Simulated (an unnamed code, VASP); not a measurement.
## GaAs in VASP and in the unnamed code

```
Ga As
1.0
    -0.04250    2.83309    2.83309
     2.83309   -0.04250    2.83309
     2.79059    2.79059    0.00000
Ga As
1 1
Direct
  0.99805 0.99805 0.00195
  0.25195 0.25195 0.24805
```

Change from the starting cell: shear_xy strain -3.0%.

Alike in both runs: task single point; functional PBE; k mesh 8 × 8 × 8; occupations fermi-dirac, width 0.02 eV; no spin polarisation.

|  | VASP | unnamed code |
| --- | --- | --- |
| version | VASP 6.6.1 | unnamed code |
| potentials or method | VASP PAW PBE potentials, release 64 (Ga_d, As) | plane waves, PAW |
| plane-wave cutoff (eV) | 520 | 420 |
| valence electrons in the cell | 18 | 28 |

|  | VASP | unnamed code | unnamed code less VASP |
| --- | --- | --- | --- |
| pressure (GPa) | 3.0 | 2.8 | -0.18 |
| traceless stress, the component that is largest in VASP (GPa) | 1.70 | 1.70 | +0.001 |
| rms of the force components (eV/Å) | 0.013 | 0.013 | -0.0008 |

Atom by atom the forces differ by 0.001 eV/Å (rms over components). With one functional, cell and mesh, what is left measures potentials, basis and numerics. VASP's potentials hold 18 valence electrons a cell and the unnamed code's 28, so a difference there can come from the potentials and not from the codes.
